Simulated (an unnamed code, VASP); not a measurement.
## ScAl2As3 in VASP and in the unnamed code

```
Sc Al As
1.0
     5.24849    0.00000    0.00000
    -2.62425    4.54533    0.00000
     0.00000    0.00000    4.77202
Sc Al As
1 2 3
Direct
  0.00000 0.00000 0.00000
  0.33333 0.66667 0.00000
  0.66667 0.33333 0.00000
  0.29415 0.00000 0.50000
  0.00000 0.29415 0.50000
  0.70585 0.70585 0.50000
```

Alike in both runs: task relaxation of cell and atoms; functional PBE; k mesh 6 × 6 × 4; occupations gaussian, width 0.1 eV; no spin polarisation.

|  | VASP | unnamed code |
| --- | --- | --- |
| version | VASP 6.6.1 | unnamed code |
| potentials or method | VASP PAW PBE potentials, release 64 (Sc_sv, Al, As) | scalar-relativistic, plane waves, PAW |
| plane-wave cutoff (eV) | 600 | 420 |
| valence electrons in the cell | 32 | 62 |

VASP gave:

| Item | Value |
| --- | --- |
| gap on the k mesh at the Fermi level, each at its own relaxed structure (eV) | none |
| relaxed volume (Å³/atom) | 19.55 |
| relaxed length of the cell vector where the two differ most in proportion (Å) | 5.008 |

What did the unnamed code give for the same quantities?

gap on the k mesh at the Fermi level, each at its own relaxed structure (eV): none; relaxed volume (Å³/atom): 19.53; relaxed length of the cell vector where the two differ most in proportion (Å): 5.000.

A gap of «none» marks a metal or a gap that the smearing closes. VASP's potentials hold 32 valence electrons a cell and the unnamed code's 62, so a difference there can come from the potentials and not from the codes.

Cost of the runs:

|  | VASP | unnamed code |
| --- | --- | --- |
| wall time | not given | 53 s |
| run on | 1 core | 1 thread |
| processor | Intel Xeon 8259CL | Arm Neoverse V2 |
| launch command | `mpirun -np 1 vasp_std > vasp.out` | `dft run input.yaml --threads 1 --pin off --max-ram 2560MiB --backend cpu --events-out ev --progress --plain --runs-dir out` |

Each time is that of a single run on a shared host, so it is rough. The unnamed code's time covers its whole relaxation, of 6 steps. The unnamed code was a development build.
